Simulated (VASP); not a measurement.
# AgC2 (P1) in VASP: single point with PBE

Aim: the single point of AgC2 with PBE.

All numbers are computed with VASP 6.6.1; they aren't measurements. Logs are shortened: lines on timing, memory, paths and dates and some standing lists are left out, and cuts for length are marked.

### Step 1. The cell of the first run

The typed cell holds 6 atoms: a = 2.545 Å, b = 4.274 Å, c = 8.917 Å, α = 96.69°, β = 97.67°, γ = 89.99°.

### Step 2. Single point, PBE

The input, INCAR:

```
SYSTEM = AgC2
ALGO = Normal
EDIFF = 1E-6
ENCUT = 520
GGA = PE
ISIF = 2
ISMEAR = 0
LASPH = .TRUE.
LCHARG = .TRUE.
LELF = .TRUE.
LREAL = .FALSE.
LVHAR = .TRUE.
LWAVE = .FALSE.
NBANDS = 28
NELM = 60
PREC = Accurate
SIGMA = 0.2
```

The input, KPOINTS:

```
k-points
0
G
  8 6 8
  0 0 0
```

The input, POSCAR:

```
AgC2
1.0
    1.2724337512     -2.2040119872     -0.0117908022
   -3.7004251799     -2.1372798349      0.0824706098
    0.1370221439      1.4997496900     -8.7887928722
Ag C
2 4
Direct
    0.5156659485      0.5177638691      0.0730738096
   -0.0473582997     -0.0153596016     -0.0622917646
    0.7593640878      0.5837409538      0.5002232428
    0.2595179312      0.0839013278      0.5004636549
    0.2594546491      0.7494224676      0.5003802190
    0.7594558030      0.2492310233      0.5003510783
```

Potentials or basis: VASP PAW PBE potentials, release 64 (Ag, C).

The run is started by

```
$ cat potpaw_PBE.64/Ag/POTCAR potpaw_PBE.64/C/POTCAR > POTCAR
$ mpirun -np 1 vasp_std > vasp.out
```

OUTCAR:

```text
SYSTEM = AgC2
   EDIFF = 1E-6
   ENCUT = 520
   GGA = PE
   ISIF = 2
   ISMEAR = 0
   LASPH = .TRUE.
   LREAL = .FALSE.
   NELM = 60
   PREC = Accurate

 ion  position               nearest neighbor table
   1  0.516  0.518  0.073-   2 2.76   2 2.76   2 2.76   2 2.76
   2  0.953  0.985  0.938-   1 2.76   1 2.76   1 2.76   1 2.76
   3  0.759  0.584  0.500-   6 1.43   5 1.46   5 1.46
   4  0.260  0.084  0.500-   5 1.43   6 1.46   6 1.46
   5  0.259  0.749  0.500-   4 1.43   3 1.46   3 1.46
   6  0.759  0.249  0.500-   3 1.43   4 1.46   4 1.46

  LATTYP: Found a triclinic cell.
 ALAT       =     9.5938926102
 B/A-ratio  =     0.2652702781
 C/A-ratio  =     0.4455019553
 COS(alpha) =     0.0000985605
 COS(beta)  =     0.1082377410
 COS(gamma) =     0.3892652572

  Lattice vectors:

 A1 = (  -1.1354116073,   3.7037616772,  -8.7770020700)
 A2 = (  -1.2724337512,   2.2040119872,   0.0117908022)
 A3 = (   3.7004251799,   2.1372798349,  -0.0824706098)

Analysis of symmetry for initial positions (statically):
=====================================================================
 Subroutine PRICEL returns:
 Original cell was already a primitive cell.

 Routine SETGRP: Setting up the symmetry group for a
 triclinic supercell.

 Subroutine GETGRP returns: Found  1 space group operations
 (whereof  1 operations were pure point group operations)
 out of a pool of  2 trial point group operations.

The static configuration has the point symmetry C_1 .

Analysis of symmetry for dynamics (positions and initial velocities):
=====================================================================
 Subroutine PRICEL returns:
 Original cell was already a primitive cell.

 Routine SETGRP: Setting up the symmetry group for a
 triclinic supercell.

 Subroutine GETGRP returns: Found  1 space group operations
 (whereof  1 operations were pure point group operations)
 out of a pool of  2 trial point group operations.

The dynamic configuration has the point symmetry C_1 .

 Subroutine INISYM returns: Found  1 space group operations
 (whereof  1 operations are pure point group operations),
 and found     1 'primitive' translations

----------------------------------------------------------------------------------------

                                     Primitive cell

  volume of cell :      95.4607

  direct lattice vectors                    reciprocal lattice vectors
     1.272433751 -2.204011987 -0.011790802     0.195477549 -0.340569141 -0.055068281
    -3.700425180 -2.137279835  0.082470610    -0.203102294 -0.117132397 -0.023154350
     0.137022144  1.499749690 -8.788792872    -0.002168080 -0.000642227 -0.113924662

  length of vectors
     2.544974561  4.274097917  8.916888715     0.396524057  0.235598523  0.113947100

  position of ions in fractional coordinates (direct lattice)
     0.515665949  0.517763869  0.073073810
     0.952641700  0.984640398  0.937708235
     0.759364088  0.583740954  0.500223243
     0.259517931  0.083901328  0.500463655
     0.259454649  0.749422468  0.500380219
     0.759455803  0.249231023  0.500351078

  ion indices of the primitive-cell ions
   primitive index   ion index
                 1           1
                 2           2
                 3           3
                 4           4
                 5           5
                 6           6

----------------------------------------------------------------------------------------

 KPOINTS: k-points

Automatic generation of k-mesh.
 Grid dimensions read from file:
 generate k-points for:    8    6    8

 Generating k-lattice:

  Cartesian coordinates                     Fractional coordinates (reciprocal lattice)
     0.024434694 -0.042571143 -0.006883535     0.125000000  0.000000000  0.000000000
    -0.033850382 -0.019522066 -0.003859058    -0.000000000  0.166666667  0.000000000
    -0.000271010 -0.000080278 -0.014240583    -0.000000000  0.000000000  0.125000000

  Length of vectors
     0.049565507  0.039266421  0.014243387

  Shift w.r.t. Gamma in fractional coordinates (k-lattice)
     0.000000000  0.000000000  0.000000000

 Subroutine IBZKPT returns following result:
 ===========================================

 Found    196 irreducible k-points:

 Following reciprocal coordinates:
            Coordinates               Weight
  0.000000  0.000000  0.000000      1.000000
  0.125000 -0.000000  0.000000      2.000000
  0.250000 -0.000000  0.000000      2.000000
  0.375000  0.000000  0.000000      2.000000
  0.500000 -0.000000  0.000000      1.000000
  0.000000  0.166667  0.000000      2.000000
[... 16 lines left out ...]
  0.125000  0.500000  0.000000      2.000000
  0.250000  0.500000  0.000000      2.000000
 [... further k-points ...]
   k-points           NKPTS =    196   k-points in BZ     NKDIM =    196   number of bands    NBANDS=     28
   number of dos      NEDOS =    301   number of ions     NIONS =      6
   total plane-waves  NPLWV =  44800
   dimension x,y,z NGX =    20 NGY =   32 NGZ =   70
   dimension x,y,z NGXF=    40 NGYF=   64 NGZF=  140
   ions per type =               2   4
   NGX,Y,Z   is equivalent  to a cutoff of  13.06, 12.45, 13.05 a.u.
   NGXF,Y,Z  is equivalent  to a cutoff of  26.13, 24.89, 26.10 a.u.
 SYSTEM =  AgC2
   PREC   = accura    normal or accurate (medium, high low for compatibility)
   ISTART =      0    job   : 0-new  1-cont  2-samecut
   ICHARG =      2    charge: 1-file 2-atom 10-const
   ISPIN  =      1    spin polarized calculation?
   LNONCOLLINEAR =      F non collinear calculations
   LSORBIT =      F    spin-orbit coupling
   LASPH  =      T    aspherical Exc in radial PAW
   ENCUT  =  520.0 eV  38.22 Ry    6.18 a.u.   4.73  7.95 16.58*2*pi/ulx,y,z
   NELM   =     60;   NELMIN=  2; NELMDL= -5     # of ELM steps
   EDIFF  = 0.1E-05   stopping-criterion for ELM
   LREAL  =      F    real-space projection
   EDIFFG = 0.1E-04   stopping-criterion for IOM
   NSW    =      0    number of steps for IOM
   IBRION =     -1    ionic relax: 0-MD 1-quasi-New 2-CG
   NFREE  =      0    steps in history (QN), initial steepest desc. (CG)
   ISIF   =      2    stress and relaxation
   ISYM   =      2    0-nonsym 1-usesym 2-fastsym
   POTIM  = 0.5000    time-step for ionic-motion
   TEBEG  =    0.0;   TEEND  =   0.0 temperature during run
   PSTRESS=    0.0 pullay stress
   NELECT =      38.0000    total number of electrons
   NUPDOWN=      -1.0000    fix difference up-down
   EMIN   =  10.00;   EMAX   =-10.00  energy-range for DOS
   EFERMI =   0.00;   METHOD = LEGACY
   ISMEAR =     0;   SIGMA  =   0.20  broadening in eV -4-tet -1-fermi 0-gaus
   EFERMI_NEDOS =   21; number of points for ismear=-14 and -15
   IALGO  =     38    algorithm
   IMIX   =      4    mixing-type and parameters
     AMIX     =   0.40;   BMIX     =  1.00
     AMIX_MAG =   1.60;   BMIX_MAG =  1.00
  volume/ion in A,a.u.               =      15.91       107.37
  Fermi-wavevector in a.u.,A,eV,Ry     =   1.204281  2.275761 19.732429  1.450293
  Thomas-Fermi vector in A             =   2.340010
   LORBIT       =      0    0 simple, 1 ext, 2 COOP (PROOUT), +10 PAW based schemes
   GGA     = PE    functional components
   LHFCALC =     F    Hartree Fock is set to
   AEXX    =    0.0000 exact exchange contribution
   IVDW    =     0    specifies the selected vdW correction
   LEPSILON=     F    determine dielectric tensor
   LRPA    =     F    only Hartree local field effects (RPA)
 non-spin polarized calculation
 Gauss-broadening in eV      SIGMA  =   0.20
  energy-cutoff  :      520.00
  volume of cell :       95.46
 maximum number of plane-waves:      2590
   NGX =  9   NGY = 15   NGZ = 33

 number of electron      37.9999999 magnetization

 Free energy of the ion-electron system (eV)
  ---------------------------------------------------
  ext. energy  EPLUGINS =         0.00000000
  ---------------------------------------------------
  free energy    TOTEN  =       -40.77695724 eV

  energy without entropy =      -40.75627713  energy(sigma->0) =      -40.76661719

 E-fermi :   3.7679     XC(G=0):  -9.2223

 val. band max:        3.7660849271   @ k =  -0.3750   0.3333   0.5000
 cond. band min:       3.7686563182   @ k =   0.3750   0.3333   0.2500
 fundamental gap:      0.0025713911
 Fermi energy:         3.7678818087

 k-point     1 :       0.0000    0.0000    0.0000
  band No.  band energies     occupation
      1     -15.8076      2.00000
      2     -10.4822      2.00000
      3      -9.6275      2.00000
      4      -4.0113      2.00000
      5      -3.2946      2.00000
      6      -2.7562      2.00000
[... 20 lines left out ...]
     27      11.4573      0.00000
     28      12.3120      0.00000

 k-point     2 :       0.1250   -0.0000    0.0000
  band No.  band energies     occupation
      1     -15.5474      2.00000
      2     -10.2563      2.00000
      3      -9.4321      2.00000
      4      -4.3241      2.00000
      5      -3.7048      2.00000
      6      -2.3093      2.00000
[... 20 lines left out ...]
     27      12.5872      0.00000
     28      12.6689      0.00000

 k-point     3 :       0.2500   -0.0000    0.0000
  band No.  band energies     occupation
      1     -14.7725      2.00000
      2      -9.5807      2.00000
      3      -9.0376      2.00000
      4      -6.2860      2.00000
      5      -2.8454      2.00000
      6      -2.8010      2.00000
[... 20 lines left out ...]
     27      13.3475      0.00000
     28      13.9512      0.00000

 k-point     4 :       0.3750    0.0000    0.0000
  band No.  band energies     occupation
      1     -13.5037      2.00000
      2      -9.8782      2.00000
      3      -8.4628      2.00000
      4      -6.7125      2.00000
      5      -5.0068      2.00000
      6      -3.6178      2.00000
[... 578 lines left out ...]
     27      10.3958      0.00000
     28      10.4518      0.00000

 k-point    23 :       0.1250    0.5000    0.0000
  band No.  band energies     occupation
      1     -14.0883      2.00000
      2     -14.0771      2.00000
      3      -4.0600      2.00000
      4      -4.0521      2.00000
      5      -2.6475      2.00000
      6      -2.6448      2.00000
[... 20 lines left out ...]
     27      11.7902      0.00000
     28      11.8018      0.00000

 k-point    24 :       0.2500    0.5000    0.0000
  band No.  band energies     occupation
      1     -13.3318      2.00000
      2     -13.3210      2.00000
      3      -5.7414      2.00000
      4      -5.7355      2.00000
      5      -3.0043      2.00000
      6      -2.9995      2.00000
[... 20 lines left out ...]
     27      12.4283      0.00000
     28      12.4402      0.00000

 [... further k-points ...]

------------------------ aborting loop because EDIFF is reached ----------------------------------------

  FORCE on cell =-STRESS in cart. coord.  units (eV):
  Direction    XX          YY          ZZ          XY          YZ          ZX
  --------------------------------------------------------------------------------------
  -------------------------------------------------------------------------------------
  Total        0.0561909      0.0210765      0.0328889      0.0140867     -0.0046482     -0.0085711
  in kB        0.9430872      0.3537395      0.5519946      0.2364264     -0.0780145     -0.1438545
  external PRESSURE =       0.6162738 kB  Pullay stress =       0.0000000 kB

 VOLUME and BASIS-vectors are now :
 -----------------------------------------------------------------------------
  energy-cutoff  :      520.00
  volume of cell :       95.46
      direct lattice vectors                 reciprocal lattice vectors
     1.272433751 -2.204011987 -0.011790802     0.195477549 -0.340569141 -0.055068281
    -3.700425180 -2.137279835  0.082470610    -0.203102294 -0.117132397 -0.023154350
     0.137022144  1.499749690 -8.788792872    -0.002168080 -0.000642227 -0.113924662

 POSITION                                       TOTAL-FORCE (eV/Angst)
 -----------------------------------------------------------------------------------
     -1.24978     -2.13355     -0.60561         0.007392      0.002811      0.008648
     -2.30293     -2.79776     -8.17135        -0.005977     -0.002117     -0.007026
     -1.12531     -2.17106     -4.35717         0.008038      0.001906     -0.001472
      0.08832     -0.00073     -4.39461        -0.013209     -0.006440     -0.001544
     -2.37448     -1.42312     -4.33899         0.013272      0.009079      0.001117
      0.11266     -1.45612     -4.38588        -0.009517     -0.005239      0.000277
 -----------------------------------------------------------------------------------
    total drift:                               -0.000347     -0.000177     -0.000043

  FREE ENERGIE OF THE ION-ELECTRON SYSTEM (eV)
  ---------------------------------------------------
  free  energy   TOTEN  =       -40.7769572430 eV

  energy  without entropy=      -40.7562771286  energy(sigma->0) =      -40.76661719
```

It took 10 min on 1 thread of Intel Xeon 8481C, shared host; peak memory 0.52 GiB.

Results:

| Item | Value |
| --- | --- |
| Free energy | -40.7770 eV |
| Pressure | 0.1 GPa |
| Largest force | 0.016 eV/Å |
| Band gap on the k mesh | zero (bands 19 and 20 overlap by 4.43 eV) |

Forces in eV/Å, atoms in the order of the input:
```
Ag   0.007  0.003  0.009
Ag  -0.006 -0.002 -0.007
C    0.008  0.002 -0.001
C   -0.013 -0.006 -0.002
C    0.013  0.009  0.001
C   -0.010 -0.005  0.000
```
